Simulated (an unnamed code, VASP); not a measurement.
# One calculation of PbF2, two programs

```xyz
3
Lattice="0.0000 2.9699 2.9699 2.9699 0.0000 2.9699 2.9699 2.9699 0.0000" Properties=species:S:1:pos:R:3 pbc="T T T"
Pb   -0.2000   -0.1000    0.0000
F     1.4849    1.4849    1.4849
F     4.4548    4.4548    4.4548
```

Alike in both runs: task single point; functional PBE; dispersion D3(BJ); k mesh 8 × 8 × 8; occupations gaussian, width 0.05 eV; no spin polarisation.

```csv
,VASP,unnamed code
version,VASP 6.6.1,unnamed code
potentials or method,"VASP PAW PBE potentials, release 64 (Pb_d, F)","scalar-relativistic, plane waves, PAW"
plane-wave cutoff (eV),520,420
valence electrons in the cell,28,28
```

|  | VASP | unnamed code | unnamed code less VASP |
| --- | --- | --- | --- |
| gap on the k mesh at the Fermi level (eV) | 4.39 | 4.39 | +0.003 |
| least direct gap on the mesh (eV) | 4.61 | 4.61 | +0.003 |
| pressure (GPa) | 1.8 | 2.0 | +0.18 |
| traceless stress, the component that is largest in VASP (GPa) | 0.58 | 0.55 | -0.026 |
| rms of the force components (eV/Å) | 0.184 | 0.177 | -0.0063 |

Atom by atom the forces differ by 0.006 eV/Å (rms over components).

Spin-orbit coupling is off throughout.

Run times:

- unnamed code: 13 s of wall time on 1 thread (processor not recorded), started by `dft run input.yaml --threads 1 --pin off --max-ram 1228MiB --backend cpu --events-out ev --progress --plain --runs-dir out`.

Each run was timed once on a shared host, so it is rough. A run may also have computed things that aren't shown. The unnamed code was a development build.
